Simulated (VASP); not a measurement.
# LiNbO3 (R-3) in VASP: a series of runs

LiNbO3 is run at these levels: LDA; tasks: single point.

Program: VASP 6.6.1. These are calculated values, not measurements. Logs are shortened: lines on timing, memory, paths and dates and some standing lists are left out, and cuts for length are marked.

## 1. The cell of the first run

It takes space group R-3 (No. 148, trigonal). Conventional cell: a = 5.557 Å, b = 5.557 Å, c = 14.414 Å, α = 90.00°, β = 90.00°, γ = 120.00°. Li (site symmetry 3) has 6 O at 2.25 to 2.32 Å and 1 Nb at 3.06 Å within 3.1 Å. Within 2.7 Å of Nb (site symmetry 3) lie 6 O at 2.02 to 2.23 Å. Within 2.8 Å of O (site symmetry 1) lie 2 Nb at 2.02 to 2.23 Å and 2 Li at 2.25 to 2.32 Å and 1 O at 2.71 Å.

## 2. Single point, LDA (strain +0.080 along x and y, +0.040 along z)

INCAR reads:

```
  PREC = Accurate
  ENCUT = 520
  EDIFF = 1E-6
  ISMEAR = 0
  SIGMA = 0.05
  LREAL = F
  LASPH = T
  NELM = 80
  ALGO = Normal
  ISIF = 2
  LWAVE = F
  LCHARG = T
  GGA = CA
  LELF = T
  LVHAR = T
  NBANDS = 45
```

KPOINTS reads:

```
Automatic mesh
0
Gamma
  6 6 6
```

POSCAR reads:

```
LiNbO3
1.0
    2.7786684624      1.6042649847      4.8045854742
   -2.7786684624      1.6042649847      4.8045854742
    0.0000000000     -3.2085299695      4.8045854742
Li Nb O
2 2 6
Direct
    0.3567148015      0.3567148015      0.3567148015
    0.6432851985      0.6432851985      0.6432851985
    0.1441166009      0.1441166009      0.1441166009
    0.8558833991      0.8558833991      0.8558833991
    0.5602157306      0.9564037440      0.2200140673
    0.2200140673      0.5602157306      0.9564037440
    0.9564037440      0.2200140673      0.5602157306
    0.4397842694      0.0435962560      0.7799859327
    0.7799859327      0.4397842694      0.0435962560
    0.0435962560      0.7799859327      0.4397842694
```

Potentials or basis: VASP PAW LDA potentials, release 64 (Li_sv, Nb_sv, O).

Command:

```sh
> cat potpaw_LDA.64/Li_sv/POTCAR potpaw_LDA.64/Nb_sv/POTCAR potpaw_LDA.64/O/POTCAR > POTCAR
> mpirun -np 1 vasp_std > vasp.out
```

OUTCAR:

```text
PREC = Accurate
   ENCUT = 520
   EDIFF = 1E-6
   ISMEAR = 0
   LREAL = F
   LASPH = T
   NELM = 80
   ISIF = 2
   GGA = CA

 ion  position               nearest neighbor table
   1  0.357  0.357  0.357-   9 2.25   8 2.25  10 2.25
   2  0.643  0.643  0.643-   6 2.25   5 2.25   7 2.25
   3  0.144  0.144  0.144-  10 2.02   8 2.02   9 2.02   6 2.23   7 2.23   5 2.23
   4  0.856  0.856  0.856-   7 2.02   5 2.02   6 2.02   9 2.23  10 2.23   8 2.23
   5  0.560  0.956  0.220-   4 2.02   3 2.23   2 2.25
   6  0.220  0.560  0.956-   4 2.02   3 2.23   2 2.25
   7  0.956  0.220  0.560-   4 2.02   3 2.23   2 2.25
   8  0.440  0.044  0.780-   3 2.02   4 2.23   1 2.25
   9  0.780  0.440  0.044-   3 2.02   4 2.23   1 2.25
  10  0.044  0.780  0.440-   3 2.02   4 2.23   1 2.25

  LATTYP: Found a trigonal (rhomboedric) cell.
 ALAT       =     5.7774307563
 COS(alpha) =     0.5373698195

  Lattice vectors:

 A1 = (   2.7786684624,   1.6042649847,   4.8045854742)
 A2 = (  -2.7786684624,   1.6042649847,   4.8045854742)
 A3 = (   0.0000000000,  -3.2085299695,   4.8045854742)

Analysis of symmetry for initial positions (statically):
=====================================================================
 Subroutine PRICEL returns:
 Original cell was already a primitive cell.

 Routine SETGRP: Setting up the symmetry group for a
 trigonal (rhombohedral) supercell.

 Subroutine GETGRP returns: Found  6 space group operations
 (whereof  6 operations were pure point group operations)
 out of a pool of 12 trial point group operations.

The static configuration has the point symmetry S_6 .

Analysis of symmetry for dynamics (positions and initial velocities):
=====================================================================
 Subroutine PRICEL returns:
 Original cell was already a primitive cell.

 Routine SETGRP: Setting up the symmetry group for a
 trigonal (rhombohedral) supercell.

 Subroutine GETGRP returns: Found  6 space group operations
 (whereof  6 operations were pure point group operations)
 out of a pool of 12 trial point group operations.

The dynamic configuration has the point symmetry S_6 .

 Subroutine INISYM returns: Found  6 space group operations
 (whereof  6 operations are pure point group operations),
 and found     1 'primitive' translations

----------------------------------------------------------------------------------------

                                     Primitive cell

  volume of cell :     128.5050

  direct lattice vectors                    reciprocal lattice vectors
     2.778668462  1.604264985  4.804585474     0.179942302  0.103889737  0.069378167
    -2.778668462  1.604264985  4.804585474    -0.179942302  0.103889737  0.069378167
     0.000000000 -3.208529969  4.804585474     0.000000000 -0.207779473  0.069378167

  length of vectors
     5.777430756  5.777430756  5.777430756     0.219056247  0.219056247  0.219056247

  position of ions in fractional coordinates (direct lattice)
     0.356714801  0.356714801  0.356714801
     0.643285199  0.643285199  0.643285199
     0.144116601  0.144116601  0.144116601
     0.855883399  0.855883399  0.855883399
     0.560215731  0.956403744  0.220014067
     0.220014067  0.560215731  0.956403744
     0.956403744  0.220014067  0.560215731
     0.439784269  0.043596256  0.779985933
     0.779985933  0.439784269  0.043596256
     0.043596256  0.779985933  0.439784269

  ion indices of the primitive-cell ions
   primitive index   ion index
                 1           1
                 2           2
                 3           3
                 4           4
                 5           5
                 6           6
                 7           7
                 8           8
                 9           9
                10          10

----------------------------------------------------------------------------------------

 KPOINTS: Automatic mesh

Automatic generation of k-mesh.
 Grid dimensions read from file:
 generate k-points for:    6    6    6

 Generating k-lattice:

  Cartesian coordinates                     Fractional coordinates (reciprocal lattice)
     0.029990384  0.017314956  0.011563028     0.166666667 -0.000000000  0.000000000
    -0.029990384  0.017314956  0.011563028    -0.000000000  0.166666667  0.000000000
     0.000000000 -0.034629912  0.011563028    -0.000000000 -0.000000000  0.166666667

  Length of vectors
     0.036509375  0.036509375  0.036509375

  Shift w.r.t. Gamma in fractional coordinates (k-lattice)
     0.000000000  0.000000000  0.000000000

 Subroutine IBZKPT returns following result:
 ===========================================

 Found     40 irreducible k-points:

 Following reciprocal coordinates:
            Coordinates               Weight
  0.000000  0.000000  0.000000      1.000000
  0.166667  0.000000 -0.000000      6.000000
  0.333333 -0.000000 -0.000000      6.000000
  0.500000  0.000000 -0.000000      3.000000
  0.166667  0.166667 -0.000000      6.000000
  0.333333  0.166667  0.000000      6.000000
[... 16 lines left out ...]
  0.333333  0.333333  0.166667      6.000000
  0.500000  0.333333  0.166667      6.000000
 [... further k-points ...]
   k-points           NKPTS =     40   k-points in BZ     NKDIM =     40   number of bands    NBANDS=     45
   number of dos      NEDOS =    301   number of ions     NIONS =     10
   total plane-waves  NPLWV = 110592
   dimension x,y,z NGX =    48 NGY =   48 NGZ =   48
   dimension x,y,z NGXF=    96 NGYF=   96 NGZF=   96
   ions per type =               2   2   6
   NGX,Y,Z   is equivalent  to a cutoff of  13.81, 13.81, 13.81 a.u.
   NGXF,Y,Z  is equivalent  to a cutoff of  27.62, 27.62, 27.62 a.u.
 SYSTEM =  unknown system
   PREC   = accura    normal or accurate (medium, high low for compatibility)
   ISTART =      0    job   : 0-new  1-cont  2-samecut
   ICHARG =      2    charge: 1-file 2-atom 10-const
   ISPIN  =      1    spin polarized calculation?
   LNONCOLLINEAR =      F non collinear calculations
   LSORBIT =      F    spin-orbit coupling
   LASPH  =      T    aspherical Exc in radial PAW
   ENCUT  =  520.0 eV  38.22 Ry    6.18 a.u.  10.74 10.74 10.74*2*pi/ulx,y,z
   NELM   =     80;   NELMIN=  2; NELMDL= -5     # of ELM steps
   EDIFF  = 0.1E-05   stopping-criterion for ELM
   LREAL  =      F    real-space projection
   EDIFFG = 0.1E-04   stopping-criterion for IOM
   NSW    =      0    number of steps for IOM
   IBRION =     -1    ionic relax: 0-MD 1-quasi-New 2-CG
   NFREE  =      0    steps in history (QN), initial steepest desc. (CG)
   ISIF   =      2    stress and relaxation
   ISYM   =      2    0-nonsym 1-usesym 2-fastsym
   POTIM  = 0.5000    time-step for ionic-motion
   TEBEG  =    0.0;   TEEND  =   0.0 temperature during run
   PSTRESS=    0.0 pullay stress
   NELECT =      68.0000    total number of electrons
   NUPDOWN=      -1.0000    fix difference up-down
   EMIN   =  10.00;   EMAX   =-10.00  energy-range for DOS
   EFERMI =   0.00;   METHOD = LEGACY
   ISMEAR =     0;   SIGMA  =   0.05  broadening in eV -4-tet -1-fermi 0-gaus
   EFERMI_NEDOS =   21; number of points for ismear=-14 and -15
   IALGO  =     38    algorithm
   IMIX   =      4    mixing-type and parameters
     AMIX     =   0.40;   BMIX     =  1.00
     AMIX_MAG =   1.60;   BMIX_MAG =  1.00
  volume/ion in A,a.u.               =      12.85        86.72
  Fermi-wavevector in a.u.,A,eV,Ry     =   1.324152  2.502284 23.856158  1.753378
  Thomas-Fermi vector in A             =   2.453708
   LORBIT       =      0    0 simple, 1 ext, 2 COOP (PROOUT), +10 PAW based schemes
   GGA     = CA    functional components
   LHFCALC =     F    Hartree Fock is set to
   AEXX    =    0.0000 exact exchange contribution
   IVDW    =     0    specifies the selected vdW correction
   LEPSILON=     F    determine dielectric tensor
   LRPA    =     F    only Hartree local field effects (RPA)
 non-spin polarized calculation
 Gauss-broadening in eV      SIGMA  =   0.05
  energy-cutoff  :      520.00
  volume of cell :      128.50
 maximum number of plane-waves:      3480
 NGX is ok and might be reduce to    48
   NGX = 21   NGY = 21   NGZ = 21

 number of electron      68.0000006 magnetization

 Free energy of the ion-electron system (eV)
  ---------------------------------------------------
  ext. energy  EPLUGINS =         0.00000000
  ---------------------------------------------------
  free energy    TOTEN  =       -84.70060219 eV

  energy without entropy =      -84.70060219  energy(sigma->0) =      -84.70060219

 E-fermi :   1.8737     XC(G=0): -10.3737

 val. band max:        1.5947019913   @ k =  -0.3333  -0.3333   0.1667
 cond. band min:       4.6322493222   @ k =   0.5000   0.5000  -0.0000
 fundamental gap:      3.0375473308
 Fermi energy:         1.8736607259

 k-point     1 :       0.0000    0.0000    0.0000
  band No.  band energies     occupation
      1     -52.8286      2.00000
      2     -52.7922      2.00000
      3     -40.1161      2.00000
      4     -40.1108      2.00000
      5     -29.1187      2.00000
      6     -29.1187      2.00000
[... 37 lines left out ...]
     44       8.6448      0.00000
     45       8.6448      0.00000

 k-point     2 :       0.1667    0.0000   -0.0000
  band No.  band energies     occupation
      1     -52.8265      2.00000
      2     -52.7944      2.00000
      3     -40.1158      2.00000
      4     -40.1111      2.00000
      5     -29.1248      2.00000
      6     -29.1118      2.00000
[... 37 lines left out ...]
     44       8.6360      0.00000
     45       8.6753      0.00000

 k-point     3 :       0.3333   -0.0000   -0.0000
  band No.  band energies     occupation
      1     -52.8210      2.00000
      2     -52.7999      2.00000
      3     -40.1150      2.00000
      4     -40.1119      2.00000
      5     -29.1357      2.00000
      6     -29.0943      2.00000
[... 997 lines left out ...]
     44       8.6840      0.00000
     45       8.8585      0.00000

 k-point    24 :       0.5000    0.3333    0.1667
  band No.  band energies     occupation
      1     -52.8224      2.00000
      2     -52.7985      2.00000
      3     -40.1152      2.00000
      4     -40.1117      2.00000
      5     -29.1356      2.00000
      6     -29.0979      2.00000
[... 37 lines left out ...]
     44       8.6098      0.00000
     45       9.4074      0.00000

 [... further k-points ...]

------------------------ aborting loop because EDIFF is reached ----------------------------------------

  FORCE on cell =-STRESS in cart. coord.  units (eV):
  Direction    XX          YY          ZZ          XY          YZ          ZX
  --------------------------------------------------------------------------------------
  -------------------------------------------------------------------------------------
  Total      -26.5906215    -26.5906215    -14.8118685     -0.0000000      0.0000000     -0.0000000
  in kB     -331.5271198   -331.5271198   -184.6717302     -0.0000002      0.0000000     -0.0000000
  external PRESSURE =    -282.5753232 kB  Pullay stress =       0.0000000 kB

 VOLUME and BASIS-vectors are now :
 -----------------------------------------------------------------------------
  energy-cutoff  :      520.00
  volume of cell :      128.50
      direct lattice vectors                 reciprocal lattice vectors
     2.778668462  1.604264985  4.804585474     0.179942302  0.103889737  0.069378167
    -2.778668462  1.604264985  4.804585474    -0.179942302  0.103889737  0.069378167
     0.000000000 -3.208529969  4.804585474     0.000000000 -0.207779473  0.069378167

 POSITION                                       TOTAL-FORCE (eV/Angst)
 -----------------------------------------------------------------------------------
      0.00000     -0.00000      5.14160         0.000000     -0.000000      0.042460
      0.00000     -0.00000      9.27216         0.000000      0.000000     -0.042460
      0.00000     -0.00000      2.07726         0.000000      0.000000     -0.393352
      0.00000     -0.00000     12.33649         0.000000     -0.000000      0.393352
     -1.10088      1.72714      8.34380         0.349556      1.866792     -1.709345
     -0.94531     -1.81695      8.34380        -1.791467     -0.630672     -1.709345
      2.04618      0.08982      8.34380         1.441911     -1.236120     -1.709345
      1.10088     -1.72714      6.06995        -0.349556     -1.866792      1.709345
      0.94531      1.81695      6.06995         1.791467      0.630672      1.709345
     -2.04618     -0.08982      6.06995        -1.441911      1.236120      1.709345
 -----------------------------------------------------------------------------------
    total drift:                               -0.000000     -0.000000      0.000000

  FREE ENERGIE OF THE ION-ELECTRON SYSTEM (eV)
  ---------------------------------------------------
  free  energy   TOTEN  =       -84.7006021891 eV

  energy  without entropy=      -84.7006021891  energy(sigma->0) =      -84.70060219
```

Run time: 12 min. Hardware: 1 thread of AMD EPYC 7R13, shared host; peak memory 0.34 GiB.

What came out:

| Property | Result |
| --- | --- |
| Free energy | -84.7006 eV |
| Largest force | 2.555 eV/Å |
| Band gap on the k mesh | 3.04 eV (least direct gap 3.05 eV) |

Forces on the atoms (eV/Å):
```
Li   0.000  0.000  0.042
Li   0.000  0.000 -0.042
Nb   0.000  0.000 -0.393
Nb   0.000  0.000  0.393
O    0.350  1.867 -1.709
O   -1.791 -0.631 -1.709
O    1.442 -1.236 -1.709
O   -0.350 -1.867  1.709
O    1.791  0.631  1.709
O   -1.442  1.236  1.709
```

Levels at points of the mesh, in eV from the valence-band top:
```tsv
k point	band 31	band 32	band 33	band 34	band 35	band 36	band 37	band 38
(0.00, 0.00, 0.00)	-0.40	-0.18	-0.18	-0.10	3.40	3.48	3.78	3.78
(0.50, 0.00, 0.00)	-0.30	-0.21	-0.18	-0.12	3.13	3.15	3.72	3.80
(0.50, 0.50, 0.00)	-0.46	-0.24	-0.14	-0.06	3.04	3.45	3.67	3.86
(0.50, 0.50, 0.50)	-0.37	-0.37	-0.27	-0.27	3.12	3.79	3.79	3.93
```

Caveat: the cell differs from its parent crystal (strain +0.080 along x and y, +0.040 along z); the cutoff is under 1.25 times the usual one of these potentials, so pressure, stress and relaxed cells hold a basis-set (Pulay) error; forces of over 1 eV/Å act on the atoms, so gaps and moduli don't describe the material at rest. A k mesh can miss the band edges.

## 3. Single point, LDA (strain +0.080 along x and y, +0.080 along z)

INCAR reads:

```
SYSTEM = LiNbO3
PREC = Accurate
ENCUT = 520
EDIFF = 1E-6
ISMEAR = 0
SIGMA = 0.05
LREAL = .FALSE.
LASPH = .TRUE.
NELM = 80
ALGO = Normal
ISIF = 2
LWAVE = .FALSE.
LCHARG = .TRUE.
GGA = CA
LELF = .TRUE.
LVHAR = .TRUE.
NBANDS = 45
```

KPOINTS reads:

```
regular mesh
0
G
  6 6 6
  0 0 0
```

POSCAR, as its differences from that of step 2:

```diff
@@ -2,5 +2,5 @@
 1.0
-    2.7786684624      1.6042649847      4.8045854742
-   -2.7786684624      1.6042649847      4.8045854742
-    0.0000000000     -3.2085299695      4.8045854742
+    2.7786684624      1.6042649847      4.9893772232
+   -2.7786684624      1.6042649847      4.9893772232
+    0.0000000000     -3.2085299695      4.9893772232
 Li Nb O
```

Potentials or basis: VASP PAW LDA potentials, release 64 (Li_sv, Nb_sv, O).

Command:

```sh
> cat potpaw_LDA.64/Li_sv/POTCAR potpaw_LDA.64/Nb_sv/POTCAR potpaw_LDA.64/O/POTCAR > POTCAR
> mpirun -np 1 vasp_std > vasp.out
```

Wall time 12 min (1 thread of AMD EPYC 7R13, shared host); peak memory 0.34 GiB.

The run converged. Its results:

- Free energy: -84.0524 eV
- Largest force: 3.010 eV/Å
- Band gap on the k mesh: 3.00 eV

Forces on the atoms (eV/Å):
```
Li   0.000  0.000 -0.009
Li   0.000  0.000  0.009
Nb   0.000  0.000 -0.606
Nb   0.000  0.000  0.606
O    0.475  2.092 -2.112
O   -2.049 -0.635 -2.112
O    1.575 -1.457 -2.112
O   -0.475 -2.092  2.112
O    2.049  0.635  2.112
O   -1.575  1.457  2.112
```

Levels at points of the mesh, in eV from the valence-band top:
| k point | band 30 | band 31 | band 32 | band 33 | band 34 | band 35 | band 36 | band 37 | band 38 | band 39 |
| --- | --- | --- | --- | --- | --- | --- | --- | --- | --- | --- |
| (0.00, 0.00, 0.00) | -0.37 | -0.37 | -0.19 | -0.17 | -0.17 | 3.34 | 3.54 | 3.69 | 3.69 | 3.89 |
| (0.50, 0.00, 0.00) | -0.55 | -0.29 | -0.18 | -0.15 | -0.15 | 3.06 | 3.09 | 3.61 | 3.74 | 4.08 |
| (0.50, 0.50, 0.00) | -0.67 | -0.49 | -0.23 | -0.17 | -0.04 | 3.00 | 3.34 | 3.64 | 3.74 | 4.05 |
| (0.50, 0.50, 0.50) | -0.35 | -0.32 | -0.32 | -0.24 | -0.24 | 3.26 | 3.68 | 3.68 | 3.74 | 3.91 |

Caveat: the cell differs from its parent crystal (strain +0.080 along x and y, +0.080 along z); the cutoff is under 1.25 times the usual one of these potentials, so pressure, stress and relaxed cells hold a basis-set (Pulay) error; forces of over 1 eV/Å act on the atoms, so gaps and moduli don't describe the material at rest. A k mesh can miss the band edges.
